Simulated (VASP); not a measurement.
**Sn3Bi: vibrations by perturbation theory with LDA**

Sn3Bi:

```
Sn Bi
1.0
     0.00000    3.84902    3.84902
     3.84902    0.00000    3.84902
     3.84902    3.84902    0.00000
Sn Bi
3 1
Cartesian
  0.0000 0.0000 0.0000
  1.9245 1.9245 1.9245
  5.7735 5.7735 5.7735
  3.8490 3.8490 3.8490
```

```json
{
 "Program": "VASP 6.6.1",
 "Task": "vibrations by perturbation theory",
 "Functional": "LDA",
 "Potentials or basis": "VASP PAW LDA potentials, release 64 (Sn_d, Bi_d)",
 "Cutoff": "520 eV",
 "k mesh": "6 × 6 × 6",
 "Occupations": "fermi-dirac, width 0.15 eV",
 "Spin": "no spin polarisation",
 "Dipole correction": "no",
 "Further INCAR settings": "ALGO = Normal; EDIFF = 1e-08; NBANDS = 36; IBRION = 8; NSW = 1"
}
```

```yaml
Highest_phonon_frequency_at_Γ: 87 cm⁻¹
```

Phonon frequencies in cm⁻¹ (negative: imaginary):
```
              q point                       frequencies
(0.000, 0.000, 0.000)  0 0 0 60 60 60 81 81 81 87 87 87
```

It took 6.9 min on 1 thread of Intel(R) Xeon(R) 6975P-C (Granite Rapids), with other jobs on the host, peak memory 0.52 GiB.

Caveat: the cell stands under pressure or tension, which shifts response properties.
